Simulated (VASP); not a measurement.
Wanted: the native input for a VASP 6.6.1 run.

```yaml
Task: single point
Functional: PBE
Potentials_or_basis: VASP PAW PBE potentials, release 64 (Hf_pv, N)
Cutoff: 520 eV
k_mesh: 2 × 2 × 2
Occupations: methfessel-paxton, width 0.1 eV
Spin: no spin polarisation
Dipole_correction: no
Further_INCAR_settings: LREAL = Auto; ALGO = Normal; EDIFF = 1e-06; NBANDS = 206
```

The structure of Hf36N (a cell with a defect) lies in POSCAR:

```
Hf36N
1.0
    9.6169400400      0.0000000000      0.0000000000
   -4.8084700200      8.3285143800      0.0000000000
    0.0000000000      0.0000000000     10.1215442000
Hf N
36 1
Direct
    0.1044273486      0.2254185938      0.1215677149
    0.1915700928      0.0915141603      0.3781096959
    0.1032980419      0.2175881457      0.6299586184
    0.2226254762      0.1145372340      0.8781107729
    0.1118455296      0.5533609945      0.1284735782
    0.2231581280      0.4420392200      0.3773490413
    0.1079797928      0.5572253091      0.6228410285
    0.2180207864      0.4472370257      0.8727933036
    0.1034579989      0.8828586546      0.1221567555
    0.2206367972      0.7810413362      0.3750031542
    0.1128945970      0.8890005663      0.6329785133
    0.2195244862      0.7742337596      0.8774506957
    0.4490220974      0.2161647225      0.1189283943
    0.5539705824      0.1112239179      0.3795679715
    0.4367190834      0.2284768823      0.6262463390
    0.5518578810      0.1133990958      0.8686709089
    0.4397629261      0.5607489868      0.1215915255
    0.5737374393      0.4736657488      0.3780817358
    0.4476309836      0.5619118592      0.6299321402
    0.5506038224      0.4425671653      0.8781073149
    0.4463095845      0.8934167200      0.1218742887
    0.5477874543      0.7812637048      0.3741163330
    0.4405141130      0.8867547876      0.6265025252
    0.5581446607      0.7825336792      0.8758816664
    0.7717826081      0.2188827343      0.1219010633
    0.8839786644      0.1174329485      0.3741187041
    0.7784520925      0.2246968564      0.6264704155
    0.8826217899      0.1070606304      0.8758747504
    0.7823369451      0.5617413606      0.1221271157
    0.8841812642      0.4446173508      0.3749983130
    0.7761847361      0.5522927368      0.6330023239
    0.8909703474      0.4456266545      0.8774464474
    0.7784544434      0.8867468630      0.1290796122
    0.8918201218      0.7733929133      0.3811843256
    0.7743498434      0.8908546785      0.6197688689
    0.8848464690      0.7803957229      0.8736386292
    0.3902911251      0.2749376294      0.2987884003
```

These files were run (other wordings do the same):

INCAR

```
SYSTEM = Hf36N
PREC = Accurate
ENCUT = 520
EDIFF = 1E-6
ISMEAR = 1
SIGMA = 0.1
LREAL = Auto
LASPH = .True.
NELM = 100
ALGO = Normal
ISIF = 2
LWAVE = .False.
LCHARG = .True.
GGA = PE
LELF = .True.
LVHAR = .True.
NBANDS = 206
LUSENCCL = .False.
```

KPOINTS

```
Automatic mesh
0
Gamma
  2 2 2
  0 0 0
```

Potentials or basis: VASP PAW PBE potentials, release 64 (Hf_pv, N).

Command:

```sh
$ cat potpaw_PBE.64/Hf_pv/POTCAR potpaw_PBE.64/N/POTCAR > POTCAR
$ mpirun -np 1 vasp_std > vasp.out
```

Results of the run:

```yaml
Pressure: 1.1 GPa
Largest_force: 0.690 eV/Å
Band_gap_on_the_k_mesh: zero (an odd number of electrons rules out a gap without spin polarisation)
```

Caveat: the k points lie up to 0.38 Å⁻¹ apart, too coarse for converged energies and pressures of a metal; spin-orbit coupling is left out, which moves the levels of the heavy elements.

Run time: 8 min on 1 × NVIDIA H100 80GB with 1 thread of AMD EPYC 7R13 Processor (Zen 3), with other jobs on the host, peak memory 2.1 GiB.
